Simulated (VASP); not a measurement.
Input of a VASP 6.6.1 run:

The input POSCAR:

```
CaF2
1.0
    3.7495730000      0.0000000000      0.0000000000
    0.0000000000      3.7495730000      0.0000000000
    0.0000000000      0.0000000000      3.0228940000
Ca F
1 2
Direct
    0.0000000000      0.0000000000      0.5000000000
    0.5000000000      0.0000000000      0.0000000000
    0.0000000000      0.5000000000      0.0000000000
```

The input INCAR.step1:

```
SYSTEM = CaF2
PREC = Accurate ; ENCUT = 520
EDIFF = 1E-5 ; ISMEAR = -1
SIGMA = 0.05 ; LREAL = .FALSE.
LASPH = .TRUE. ; NELM = 120
ALGO = Normal ; ISIF = 2
LWAVE = .TRUE. ; LCHARG = .FALSE.
NBANDS = 19 ; GGA = PE
GGA_COMPAT = .FALSE.
```

File INCAR.step2:

```
SYSTEM = CaF2
PREC = Accurate ; ENCUT = 520
EDIFF = 1E-6 ; ISMEAR = -1
SIGMA = 0.05 ; LREAL = .FALSE.
LASPH = .TRUE. ; NELM = 120
ALGO = Normal ; ISIF = 2
LWAVE = .FALSE. ; LCHARG = .FALSE.
GGA = PS ; LHFCALC = .TRUE.
AEXX = 0.25 ; HFSCREEN = 0.207
PRECFOCK = Normal ; NBANDS = 19
ISTART = 1 ; GGA_COMPAT = .FALSE.
```

The input KPOINTS:

```
regular mesh
0
G
  4 4 5
  0 0 0
```

Potentials or basis: VASP PAW PBE potentials, release 64 (Ca_sv, F).

The run is started by

```bash
$ cat potpaw_PBE.64/Ca_sv/POTCAR potpaw_PBE.64/F/POTCAR > POTCAR
$ cp INCAR.step1 INCAR
$ mpirun -np 1 vasp_std > vasp.out
$ cp INCAR.step2 INCAR
$ mpirun -np 1 vasp_std > vasp.out
```

What does it give for the pressure?

-4.6 GPa.

Estimate the band gap on the k mesh.

7.38 eV (least direct gap 7.95 eV).

Stress tensor (GPa, compression positive):
```
-4.53  0.00  0.00
 0.00 -4.53  0.00
 0.00  0.00 -4.82
```

Caveat: the cell stands under tension; the PAW data sets were made with another functional, which shifts forces and pressure a little. A k mesh can miss the band edges.

Cost: the VASP run behind this (3 atoms in its input) took 32 min of wall time on one MPI rank of AMD EPYC 7R13 (Zen 3). The host was shared, so the time is rough.
